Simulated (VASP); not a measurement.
# TiAl3: relaxation of cell and atoms with PBE

TiAl3:

```
CELL_PARAMETERS angstrom
-1.91111 1.91111 4.28067
1.91111 -1.91111 4.28067
1.91111 1.91111 -4.28067
ATOMIC_POSITIONS crystal
Ti 0.00000 0.00000 0.00000
Al 0.50000 0.50000 0.00000
Al 0.75000 0.25000 0.50000
Al 0.25000 0.75000 0.50000
```

```json
{"Program": "VASP 6.6.1", "Task": "relaxation of cell and atoms", "Functional": "PBE", "Potentials or basis": "VASP PAW PBE potentials, release 64 (Ti_sv, Al)", "Cutoff": "600 eV", "k mesh": "14 × 14 × 14", "Occupations": "methfessel-paxton, width 0.1 eV", "Spin": "no spin polarisation", "Dipole correction": "no", "Further INCAR settings": "ALGO = Normal; EDIFF = 1e-06; IBRION = 2; EDIFFG = -0.005; NSW = 80; ISIF = 3"}
```

```yaml
Relaxed_volume: 15.93 Å³/atom
Relaxed_cell: a = 5.097 Å, b = 5.097 Å, c = 5.097 Å, α = 135.69°, β = 135.69°, γ = 64.46°
Space_group_after_relaxing_to_0.1_Å: I4/mmm (No. 139)
Energy_gained_by_relaxing: 1.9 meV/atom
Ionic_steps: 8
Pressure_after_relaxing: 0.0 GPa
Band_gap_on_the_k_mesh: zero (an odd number of electrons rules out a gap without spin polarisation)
```

The path:
```
step  energy change (eV)  largest force (eV/Å)  pressure (GPa)  volume (Å³)
   1              0.0000                0.0000            2.05        62.54
   2             -0.0054                0.0000           -1.04        64.37
   3             -0.0075                0.0000           -0.01        63.72
   4             -0.0075                0.0000            0.02        63.70
   5             -0.0075                0.0000            0.04        63.70
   6             -0.0075                0.0000            0.07        63.70
   7             -0.0075                0.0000           -0.03        63.75
   8             -0.0075                0.0000            0.01        63.72
```

Final structure:
```
Ti Al
1.0
    -1.92216    1.92216    4.31135
     1.92216   -1.92216    4.31135
     1.92216    1.92216   -4.31135
Ti Al
1 3
Cartesian
  0.0000 0.0000 0.0000
  0.0000 0.0000 4.3114
  0.0000 1.9222 2.1557
  1.9222 0.0000 2.1557
```

Levels at points of the mesh, in eV from the Fermi level:
```
           k point  band 8  band 9  band 10  band 11  band 12  band 13  band 14
(0.00, 0.00, 0.00)   -1.38   -1.22    -1.22     0.82     1.71     1.71     2.23
(0.50, 0.00, 0.00)   -2.97   -1.05    -0.26     0.50     1.78     2.06     2.67
(0.50, 0.50, 0.00)   -3.73   -2.70    -2.20    -0.98     1.73     1.91     2.66
(0.50, 0.50, 0.50)   -0.93   -0.93    -0.23     0.70     0.70     0.93     3.04
```

It took 34 min on 1 thread of Intel Xeon 8259CL, with other jobs on the host, peak memory 0.47 GiB.
